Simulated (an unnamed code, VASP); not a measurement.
One calculation of BaTiO3, two programs

INCAR

```
ALGO = Normal ; EDIFF = 1E-6
ENCUT = 1340 ; GGA = PE
GGA_COMPAT = F ; ISIF = 2
ISMEAR = 0 ; LASPH = T
LCHARG = T ; LELF = T
LREAL = F ; LVHAR = T
LWAVE = F ; NBANDS = 28
NELM = 120 ; PREC = Accurate
SIGMA = 0.05
```

KPOINTS

```
k-points
0
Gamma
  8 8 8
```

POSCAR

```
BaTiO3
1.0
    3.6976933126      0.0000000000      0.0000000000
    0.0000000000      3.6976933126      0.0000000000
    0.0000000000      0.0000000000      4.1800525732
Ba Ti O
1 1 3
Direct
    0.0000000000      0.0000000000      0.0000000000
    0.5000000000      0.5000000000      0.5000000000
    0.5000000000      0.5000000000      0.0000000000
    0.5000000000      0.0000000000      0.5000000000
    0.0000000000      0.5000000000      0.5000000000
```

Input for the unnamed code:

```yaml
crystal:
  lattice:
    - [3.6976933126, 0.0, 0.0]
    - [0.0, 3.6976933126, 0.0]
    - [0.0, 0.0, 4.1800525732]
  atoms:
    - { symbol: Ba, position: [0.0, 0.0, 0.0] }
    - { symbol: Ti, position: [0.5, 0.5, 0.5] }
    - { symbol: O, position: [0.5, 0.5, 0.0] }
    - { symbol: O, position: [0.5, 0.0, 0.5] }
    - { symbol: O, position: [0.0, 0.5, 0.5] }
basis:
  ecutwfc: 420
kpoints:
  mp_grid: { grid: [8, 8, 8] }
hamiltonian:
  xc: pbe
scf:
  occupations: { method: gaussian, width: 0.05 }
output:
  forces: true
  stress: true
  eigenvalues: true
```

Change from the starting cell: strain -0.080 along x and y, +0.040 along z, atoms carried along.

Alike in both runs: task single point; functional PBE; k mesh 8 × 8 × 8; occupations gaussian, width 0.05 eV; no spin polarisation.

|  | VASP | unnamed code |
| --- | --- | --- |
| version | VASP 6.6.1 | unnamed code |
| potentials or method | VASP PAW PBE potentials, release 64 (Ba_sv, Ti_sv, O_h) | scalar-relativistic, plane waves, PAW |
| plane-wave cutoff (eV) | 1340 | 420 |
| valence electrons in the cell | 40 | 40 |

```csv
,VASP,unnamed code,unnamed code less VASP
gap on the k mesh at the Fermi level (eV),1.68,1.74,+0.059
least direct gap on the mesh (eV),1.82,1.86,+0.048
pressure (GPa),35.1,32.6,-2.53
"traceless stress, the component that is largest in VASP (GPa)",-25.04,-24.22,+0.826
```

Both programs put the cell under a high pressure, so it lies far from rest at this level. The functional is the same, so the differences come from potentials, cutoffs and numerics.

Spin-orbit coupling is off throughout.

Run times:

|  | unnamed code | VASP |
| --- | --- | --- |
| wall time | 3.8 s | not given |
| run on | 2 threads | 1 core |
| processor | Intel Xeon Platinum 8259CL (Skylake/Cascade Lake) | Intel Xeon Platinum 8259CL (Skylake/Cascade Lake) |
| launch command | `dft run input.yaml --threads 2 --pin off --max-ram 5120MiB --backend cpu --events-out ev --progress --plain --runs-dir out` | `mpirun -np 1 vasp_std > vasp.out` |

Each time is that of a single run on a host shared with other jobs, which can slow it. A run may also have computed things that aren't shown. The unnamed code was a development build. These times show the scale of the cost.
